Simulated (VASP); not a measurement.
Write the native input for VASP 6.6.1 that does the following.

| Quantity | Value |
| --- | --- |
| Task | single point |
| Functional | LDA |
| Potentials or basis | VASP PAW LDA potentials, release 64 (Mg, O) |
| Cutoff | 520 eV |
| k mesh | 9 × 9 × 1 |
| Occupations | gaussian, width 0.02 eV |
| Spin | no spin polarisation |
| Dipole correction | yes |
| Further INCAR settings | ALGO = Normal; EDIFF = 1e-06; NBANDS = 11; NELMDL = -8 |

The structure of MgO lies in POSCAR:

```
MgO
1.0
    3.2080000000      0.0000000000      0.0000000000
   -1.6040000000      2.7782094953      0.0000000000
    0.0000000000      0.0000000000     28.0000000000
Mg O
1 1
Direct
    0.3333333333      0.6666666667      0.5000000000
    0.6666666667      0.3333333333      0.5000000000
```

One way to write it, as run:

INCAR

```
PREC = Accurate
ENCUT = 520
EDIFF = 1E-6
ISMEAR = 0
SIGMA = 0.02
LREAL = F
LASPH = T
NELM = 120
ALGO = Normal
ISIF = 2
LWAVE = F
LCHARG = F
LDIPOL = T
IDIPOL = 3
DIPOL = 0.5 0.5 0.500
GGA = CA
NBANDS = 11
GGA_COMPAT = F
NELMDL = -8
```

KPOINTS

```
regular mesh
0
Gamma
  9 9 1
```

Potentials or basis: VASP PAW LDA potentials, release 64 (Mg, O).

Run with:

```bash
$ cat potpaw_LDA.64/Mg/POTCAR potpaw_LDA.64/O/POTCAR > POTCAR
$ mpirun -np 1 vasp_std > vasp.out
```

Results of the run:

```yaml
Band_gap_on_the_k_mesh: 3.60 eV, indirect (least direct gap 3.89 eV)
```

It took 43 s on 1 thread of Intel(R) Xeon(R) Platinum 8175M CPU @ 2.50GHz (Skylake/Cascade Lake) (shared host), peak memory 0.26 GiB.
